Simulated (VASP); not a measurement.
Input of a VASP 6.6.1 run:

File INCAR:

```
ALGO     = Normal         # electronic algorithm
DIPOL    = 0.5 0.5 0.338
EDIFF    = 1E-6           # SCF threshold, eV
ENCUT    = 520            # plane-wave cutoff, eV
GGA      = PE             # functional
GGA_COMPAT= F            
IDIPOL   = 3            
ISIF     = 2              # what is computed and relaxed
ISMEAR   = 0              # smearing method
LASPH    = T              # aspherical terms in the spheres
LCHARG   = F              # write CHGCAR
LDIPOL   = T            
LREAL    = F              # projectors in reciprocal space
LWAVE    = F              # write WAVECAR
NBANDS   = 16             # bands
NELM     = 120            # most SCF steps
NELMDL   = -8           
PREC     = Accurate       # precision mode
SIGMA    = 0.1            # smearing width, eV
```

Contents of KPOINTS:

```
k-points
0
Gamma
  9 7 1
```

File POSCAR:

```
Al4C
1.0
    2.8567582919      0.0000000000      0.0000000000
    0.0000000000      4.0400663209      0.0000000000
    0.0000000000      0.0000000000     19.7432786534
Al C
4 1
Direct
    0.5000000000      0.5000000000      0.2026005949
    0.0000000000      0.0000000000      0.2749482111
    0.5000000000      0.5000000000      0.3495466412
    0.0000000000      0.0000000000      0.4175232897
    0.5000000000      0.5000000000      0.4469835516
```

Potentials or basis: VASP PAW PBE potentials, release 64 (Al, C).

Run with:

```bash
$ cat potpaw_PBE.64/Al/POTCAR potpaw_PBE.64/C/POTCAR > POTCAR
$ mpirun -np 1 vasp_std > vasp.out
```

(1) What does it give for the largest force?

(2) Predict the band gap on the k mesh.

## Answers

(1) 1.831 eV/Å.

(2) zero (band 8 reaches 0.12 eV, above the bottom of band 9 at -1.20 eV).

Timing: the PBE single point behind this (5 atoms in its input) took 71 s on one MPI rank of Intel Xeon 6975P-C (Granite Rapids). The host was shared, so the time is rough.
